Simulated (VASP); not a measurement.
Here is a VASP 6.6.1 calculation.

Contents of INCAR:

```
PREC     = Accurate       # precision mode
ENCUT    = 500            # plane-wave cutoff, eV
EDIFF    = 1E-7           # SCF threshold, eV
ISMEAR   = 0              # smearing method
SIGMA    = 0.1            # smearing width, eV
LREAL    = False          # projectors in reciprocal space
LASPH    = True           # aspherical terms in the spheres
NELM     = 120            # most SCF steps
ALGO     = Normal         # electronic algorithm
ISIF     = 3              # what is computed and relaxed
LWAVE    = False          # write WAVECAR
LCHARG   = False          # write CHGCAR
GGA      = CA             # functional
IBRION   = 2              # ionic algorithm
NSW      = 100            # ionic steps
EDIFFG   = -0.002         # ionic threshold
GGA_COMPAT= False        
NELMIN   = 4
```

KPOINTS

```
Automatic mesh
0
Gamma
  16 16 16
```

POSCAR

```
Bi
1.0
   -1.9814305318      1.9814305318      1.9814305318
    1.9814305318     -1.9814305318      1.9814305318
    1.9814305318      1.9814305318     -1.9814305318
Bi
1
Direct
    0.0000000000      0.0000000000      0.0000000000
```

Potentials or basis: VASP PAW LDA potentials, release 64 (Bi_d).

Run with:

```sh
$ cat potpaw_LDA.64/Bi_d/POTCAR > POTCAR
$ mpirun -np 1 vasp_std > vasp.out
```

Q: Estimate the band gap on the k mesh.

A: Zero (an odd number of electrons rules out a gap without spin polarisation).

Q: Predict the space group after relaxing (to 0.1 Å).

A: Im-3m (No. 229).

Q: What does it give for the relaxed volume?

A: 29.29 Å³/atom.

Final structure:
```xyz
1
Lattice="-1.9419 1.9419 1.9419 1.9419 -1.9419 1.9419 1.9419 1.9419 -1.9419" Properties=species:S:1:pos:R:3 pbc="T T T"
Bi    0.0000    0.0000    0.0000
```

Caveat: spin-orbit coupling is left out, which moves the levels of the heavy elements.

The LDA cell relaxation behind this took 4.9 min on one MPI rank of Intel Xeon 8481C. The host was shared with other jobs, which can slow a run.
